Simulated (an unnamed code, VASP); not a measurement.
LiF: VASP beside the unnamed code

```
Li F
1.0
     0.00000    2.17512    2.01400
     2.17512    0.00000    2.01400
     2.17512    2.17512    0.00000
Li F
1 1
Direct
  0.00000 0.00000 0.00000
  0.50000 0.50000 0.50000
```

Change from the starting cell: strain +0.080 along x and y, +0.000 along z, atoms carried along.

Alike in both runs: task single point; functional r2SCAN; k mesh 10 × 10 × 10; occupations gaussian, width 0.05 eV; no spin polarisation.

```csv
,VASP,unnamed code
version,VASP 6.6.1,unnamed code
potentials or method,"VASP PAW PBE potentials, release 64 (Li_sv, F)","scalar-relativistic, plane waves, PAW"
plane-wave cutoff (eV),520,500
valence electrons in the cell,10,10
```

The unnamed code gave:

| Property | Result |
| --- | --- |
| gap on the k mesh at the Fermi level (eV) | 8.70 |
| least direct gap on the mesh (eV) | 8.70 |

**Question.** Which values does VASP return?

**Answer.** gap on the k mesh at the Fermi level (eV): 8.83; least direct gap on the mesh (eV): 8.83.

VASP's potentials were made for PBE, not for r2SCAN.

Noted on VASP's run: the cutoff is under 1.25 times that of the potentials, so the pressure is a little rough.

Run times:

- unnamed code: 5.1 s of wall time on 1 thread (processor not recorded), started by `dft run input.yaml --threads 1 --pin off --max-ram 1228MiB --backend cpu --events-out ev --progress --plain --runs-dir out`.

Each time is that of a single run on a shared host, so it is rough. A run may also have computed things that aren't shown. The unnamed code was a development build. These times show the scale of the cost.
